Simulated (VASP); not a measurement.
A run of VASP 6.6.1 is set up as follows.

The input INCAR:

```
SYSTEM = Hf2H5
PREC = Accurate
ENCUT = 500
EDIFF = 1E-6
ISMEAR = 0
SIGMA = 0.1
LREAL = .FALSE.
LASPH = .TRUE.
NELM = 120
ALGO = Normal
ISIF = 2
LWAVE = .FALSE.
LCHARG = .FALSE.
GGA = PE
NBANDS = 22
GGA_COMPAT = .FALSE.
```

The input KPOINTS:

```
Automatic mesh
0
G
  6 6 6
  0 0 0
```

POSCAR

```
Hf2H5
1.0
   -1.6202047377      2.3957371346      5.0324683406
    1.6202047377     -2.3957371346      5.0324683406
    1.6202047377      2.3957371346     -5.0324683406
Hf H
2 5
Direct
    0.8116032670      0.8116032670      0.0000000000
    0.1883967330      0.1883967330      0.0000000000
    0.5972917358      0.3434136473      0.2538780886
    0.9104644413      0.6565863527      0.2538780886
    0.0895355587      0.3434136473      0.7461219114
    0.4027082642      0.6565863527      0.7461219114
    0.0000000000      0.0000000000      0.0000000000
```

Potentials or basis: VASP PAW PBE potentials, release 64 (Hf_pv, H).

Command:

```console
$ cat potpaw_PBE.64/Hf_pv/POTCAR potpaw_PBE.64/H/POTCAR > POTCAR
$ mpirun -np 1 vasp_std > vasp.out
```

Question: Predict the largest force.

Answer: 0.028 eV/Å.

Question: Estimate the band gap on the k mesh.

Answer: Zero (an odd number of electrons rules out a gap without spin polarisation).

Question: Estimate the pressure.

Answer: 0.8 GPa.

Forces in eV/Å, atoms in the order of the input:
```
Hf   0.000  0.000 -0.028
Hf   0.000  0.000  0.028
H    0.000  0.002 -0.001
H    0.000  0.002  0.001
H    0.000 -0.002 -0.001
H    0.000 -0.002  0.001
H    0.000  0.000  0.000
```

Caveat: spin-orbit coupling is left out, which moves the levels of the heavy elements; an odd number of electrons without spin polarisation forces a metal; a magnetic or distorted state may lie lower.

The PBE single point behind this (7 atoms in its input) took 90 s on one MPI rank of Intel Xeon (Emerald Rapids). The host was shared with other jobs.
